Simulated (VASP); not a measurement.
# Zn2S (P4/nmm) in VASP: a series of runs

The runs below take Zn2S through single point, with PBE.

Everything below comes from runs of VASP 6.6.1. Logs are shortened: lines on timing, memory, paths and dates and some standing lists are left out, and cuts for length are marked.

**1. The cell of the first run**

The structure is tetragonal, space group P4/nmm (No. 129). The conventional cell has a = 3.511 Å, b = 3.511 Å, c = 8.570 Å, α = 90.00°, β = 90.00°, γ = 90.00°. Zn (site symmetry 4mm) has 5 S at 2.49 to 2.76 Å and 13 Zn at 3.36 to 3.61 Å within 3.7 Å. Within 3.2 Å of Zn (site symmetry 4mm) lie 1 S at 2.44 Å and 4 Zn at 2.60 Å. Within 3.2 Å of S (site symmetry 4mm) lie 6 Zn at 2.44 to 2.76 Å.

The cell was generated, and may not be a known phase.

**2. Single point, PBE**

INCAR

```
SYSTEM = Zn2S
  PREC = Accurate
  ENCUT = 500
  EDIFF = 1E-6
  ISMEAR = 0
  SIGMA = 0.2
  LREAL = .FALSE.
  LASPH = .TRUE.
  NELM = 120
  ALGO = Normal
  ISIF = 2
  LWAVE = .FALSE.
  LCHARG = .TRUE.
  GGA = PE
  LELF = .TRUE.
  LVHAR = .TRUE.
  NBANDS = 39
  GGA_COMPAT = .FALSE.
```

KPOINTS

```
Automatic mesh
0
G
  5 5 2
  0 0 0
```

POSCAR

```
Zn2S
1.0
    3.5106172402      0.0000000000      0.0000000000
    0.0000000000      3.5106172402      0.0000000000
    0.0000000000      0.0000000000      8.5696767382
Zn S
4 2
Direct
    0.5000000000      0.0000000000      0.6531908008
    0.0000000000      0.5000000000      0.3468091992
    0.0000000000      0.5000000000      0.9541492378
    0.5000000000      0.0000000000      0.0458507622
    0.0000000000      0.5000000000      0.6694343057
    0.5000000000      0.0000000000      0.3305656943
```

Potentials or basis: VASP PAW PBE potentials, release 64 (Zn, S).

Command:

```bash
$ cat potpaw_PBE.64/Zn/POTCAR potpaw_PBE.64/S/POTCAR > POTCAR
$ mpirun -np 1 vasp_std > vasp.out
```

OUTCAR:

```text
SYSTEM = Zn2S
   PREC = Accurate
   ENCUT = 500
   EDIFF = 1E-6
   ISMEAR = 0
   LREAL = .FALSE.
   LASPH = .TRUE.
   NELM = 120
   ISIF = 2
   GGA = PE

 ion  position               nearest neighbor table
   1  0.500  0.000  0.653-   5 2.49   5 2.49   5 2.49   5 2.49   6 2.76
   2  0.000  0.500  0.347-   6 2.49   6 2.49   6 2.49   6 2.49   5 2.76
   3  0.000  0.500  0.954-   5 2.44   4 2.60   4 2.60   4 2.60   4 2.60
   4  0.500  0.000  0.046-   6 2.44   3 2.60   3 2.60   3 2.60   3 2.60
   5  0.000  0.500  0.669-   3 2.44   1 2.49   1 2.49   1 2.49   1 2.49   2 2.76
   6  0.500  0.000  0.331-   4 2.44   2 2.49   2 2.49   2 2.49   2 2.49   1 2.76

  LATTYP: Found a simple tetragonal cell.
 ALAT       =     3.5106172402
 C/A-ratio  =     2.4410740767

  Lattice vectors:

 A1 = (   3.5106172402,   0.0000000000,   0.0000000000)
 A2 = (   0.0000000000,   3.5106172402,   0.0000000000)
 A3 = (   0.0000000000,   0.0000000000,   8.5696767382)

Analysis of symmetry for initial positions (statically):
=====================================================================
 Subroutine PRICEL returns:
 Original cell was already a primitive cell.

 Routine SETGRP: Setting up the symmetry group for a
 simple tetragonal supercell.

 Subroutine GETGRP returns: Found 16 space group operations
 (whereof  8 operations were pure point group operations)
 out of a pool of 16 trial point group operations.

The static configuration has the point symmetry D_2d.
 The point group associated with its full space group is D_4h.

Analysis of symmetry for dynamics (positions and initial velocities):
=====================================================================
 Subroutine PRICEL returns:
 Original cell was already a primitive cell.

 Routine SETGRP: Setting up the symmetry group for a
 simple tetragonal supercell.

 Subroutine GETGRP returns: Found 16 space group operations
 (whereof  8 operations were pure point group operations)
 out of a pool of 16 trial point group operations.

The dynamic configuration has the point symmetry D_2d.
 The point group associated with its full space group is D_4h.

 Subroutine INISYM returns: Found 16 space group operations
 (whereof  8 operations are pure point group operations),
 and found     1 'primitive' translations

----------------------------------------------------------------------------------------

                                     Primitive cell

  volume of cell :     105.6164
[... 86 lines left out ...]
   EDIFFG = 0.1E-04   stopping-criterion for IOM
   NSW    =      0    number of steps for IOM
   IBRION =     -1    ionic relax: 0-MD 1-quasi-New 2-CG
   NFREE  =      0    steps in history (QN), initial steepest desc. (CG)
   ISIF   =      2    stress and relaxation
   ISYM   =      2    0-nonsym 1-usesym 2-fastsym
   POTIM  = 0.5000    time-step for ionic-motion
   TEBEG  =    0.0;   TEEND  =   0.0 temperature during run
   PSTRESS=    0.0 pullay stress
   NELECT =      60.0000    total number of electrons
   NUPDOWN=      -1.0000    fix difference up-down
   EMIN   =  10.00;   EMAX   =-10.00  energy-range for DOS
   EFERMI =   0.00;   METHOD = LEGACY
   ISMEAR =     0;   SIGMA  =   0.20  broadening in eV -4-tet -1-fermi 0-gaus
   EFERMI_NEDOS =   21; number of points for ismear=-14 and -15
   IALGO  =     38    algorithm
   IMIX   =      4    mixing-type and parameters
     AMIX     =   0.40;   BMIX     =  1.00
     AMIX_MAG =   1.60;   BMIX_MAG =  1.00
  volume/ion in A,a.u.               =      17.60       118.79
  Fermi-wavevector in a.u.,A,eV,Ry     =   1.355860  2.562203 25.012349  1.838356
  Thomas-Fermi vector in A             =   2.482912
   LORBIT       =      0    0 simple, 1 ext, 2 COOP (PROOUT), +10 PAW based schemes
   GGA     = PE    functional components
   LHFCALC =     F    Hartree Fock is set to
   AEXX    =    0.0000 exact exchange contribution
   IVDW    =     0    specifies the selected vdW correction
   LEPSILON=     F    determine dielectric tensor
   LRPA    =     F    only Hartree local field effects (RPA)
 non-spin polarized calculation
 Gauss-broadening in eV      SIGMA  =   0.20
  energy-cutoff  :      500.00
  volume of cell :      105.62
 maximum number of plane-waves:      2697
 NGX is ok and might be reduce to    28

 number of electron      60.0000062 magnetization

 Free energy of the ion-electron system (eV)
  ---------------------------------------------------
  ext. energy  EPLUGINS =         0.00000000
  ---------------------------------------------------
  free energy    TOTEN  =       -14.29590560 eV

  energy without entropy =      -14.28534711  energy(sigma->0) =      -14.29062635

 E-fermi :   3.5507     XC(G=0): -10.5400

 val. band max:        3.4049747210   @ k =   0.4000   0.4000   0.0000
 cond. band min:       3.8799272663   @ k =   0.4000   0.4000   0.5000
 fundamental gap:      0.4749525453
 Fermi energy:         3.5506927480

 k-point     1 :       0.0000    0.0000    0.0000
  band No.  band energies     occupation
      1     -11.0146      2.00000
      2     -10.4026      2.00000
      3      -4.3834      2.00000
      4      -4.1038      2.00000
      5      -4.0286      2.00000
      6      -3.8012      2.00000
[... 493 lines left out ...]
     38       9.8118      0.00000
     39      10.9710      0.00000

------------------------ aborting loop because EDIFF is reached ----------------------------------------

  FORCE on cell =-STRESS in cart. coord.  units (eV):
  Direction    XX          YY          ZZ          XY          YZ          ZX
  --------------------------------------------------------------------------------------
  -------------------------------------------------------------------------------------
  Total       -0.0587352     -0.0587352      0.0305974      0.0000000     -0.0000000      0.0000000
  in kB       -0.8910005     -0.8910005      0.4641557      0.0000000     -0.0000000      0.0000000
  external PRESSURE =      -0.4392818 kB  Pullay stress =       0.0000000 kB

 VOLUME and BASIS-vectors are now :
 -----------------------------------------------------------------------------
  energy-cutoff  :      500.00
  volume of cell :      105.62
      direct lattice vectors                 reciprocal lattice vectors
     3.510617240  0.000000000  0.000000000     0.284850193  0.000000000  0.000000000
     0.000000000  3.510617240  0.000000000     0.000000000  0.284850193  0.000000000
     0.000000000  0.000000000  8.569676738     0.000000000  0.000000000  0.116690516

 POSITION                                       TOTAL-FORCE (eV/Angst)
 -----------------------------------------------------------------------------------
      1.75531      0.00000      5.59763        -0.000000      0.000000     -0.004754
      0.00000      1.75531      2.97204         0.000000      0.000000      0.004754
      0.00000      1.75531      8.17675         0.000000      0.000000     -0.016827
      1.75531      0.00000      0.39293         0.000000      0.000000      0.016827
      0.00000      1.75531      5.73684        -0.000000      0.000000     -0.024029
      1.75531      0.00000      2.83284        -0.000000     -0.000000      0.024029
 -----------------------------------------------------------------------------------
    total drift:                                0.000000      0.000000      0.000000

  FREE ENERGIE OF THE ION-ELECTRON SYSTEM (eV)
  ---------------------------------------------------
  free  energy   TOTEN  =       -14.2959055955 eV

  energy  without entropy=      -14.2853471106  energy(sigma->0) =      -14.29062635
```

OSZICAR:

```text
N       E                     dE             d eps       ncg     rms          rms(c)
DAV:   1     0.444301150086E+03    0.44430E+03   -0.27941E+04   936   0.204E+03
DAV:   2     0.340771426905E+02   -0.41022E+03   -0.39288E+03   936   0.433E+02
DAV:   3    -0.134629664924E+02   -0.47540E+02   -0.46747E+02  1055   0.138E+02
DAV:   4    -0.152798329579E+02   -0.18169E+01   -0.18118E+01  1092   0.263E+01
DAV:   5    -0.153071605697E+02   -0.27328E-01   -0.27324E-01  1064   0.311E+00    0.111E+01
DAV:   6    -0.143017387104E+02    0.10054E+01   -0.24541E+00  1270   0.295E+01    0.807E+00
DAV:   7    -0.143070312918E+02   -0.52926E-02   -0.14566E+00  1035   0.787E+00    0.323E+00
DAV:   8    -0.142991048736E+02    0.79264E-02   -0.18017E-01  1152   0.783E+00    0.781E-01
DAV:   9    -0.142951010927E+02    0.40038E-02   -0.34687E-02  1187   0.560E+00    0.169E-01
DAV:  10    -0.142957626053E+02   -0.66151E-03   -0.83889E-03  1057   0.101E+00    0.131E-01
DAV:  11    -0.142958790521E+02   -0.11645E-03   -0.57704E-04  1428   0.600E-01    0.484E-02
DAV:  12    -0.142959026293E+02   -0.23577E-04   -0.55433E-04  1099   0.426E-01    0.207E-02
DAV:  13    -0.142959052814E+02   -0.26520E-05   -0.83669E-05  1110   0.805E-02    0.960E-03
DAV:  14    -0.142959059617E+02   -0.68032E-06   -0.11114E-05  1116   0.488E-02    0.741E-03
DAV:  15    -0.142959055955E+02    0.36617E-06   -0.90499E-07   560   0.171E-02
   1 F= -.14295906E+02 E0= -.14290626E+02  d E =-.105585E-01
```

stdout:

```text
POSCAR found type information on POSCAR ZnS
 POSCAR found :  2 types and       6 ions
 scaLAPACK will be used
 LDA part: xc-table for (Slater+PW92), standard interpolation
 POSCAR, INCAR and KPOINTS ok, starting setup
 FFT: planning ... GRIDC
 FFT: planning ... GRID_SOFT
 FFT: planning ... GRID
 WAVECAR not read
 entering main loop
```

It took 54 s on 1 thread of Intel Xeon 8259CL, shared host; peak memory 0.22 GiB.

What came out:

```yaml
Free_energy: -14.2959 eV
Pressure: 0.0 GPa
Largest_force: 0.024 eV/Å
Band_gap_on_the_k_mesh: zero (bands 30 and 31 overlap by 1.71 eV)
```

Forces in eV/Å, atoms in the order of the input:
```
Zn   0.000  0.000 -0.005
Zn   0.000  0.000  0.005
Zn   0.000  0.000 -0.017
Zn   0.000  0.000  0.017
S    0.000  0.000 -0.024
S    0.000  0.000  0.024
```

Stress tensor (GPa, compression positive):
```
-0.09  0.00  0.00
 0.00 -0.09  0.00
 0.00  0.00  0.05
```

Caveat: the k points lie up to 0.37 Å⁻¹ apart, too coarse for converged energies and pressures of a metal.

(Part 1 of 3 ends here.)

The gap in the log of VASP goes by the Fermi energy; the results here count the filled bands.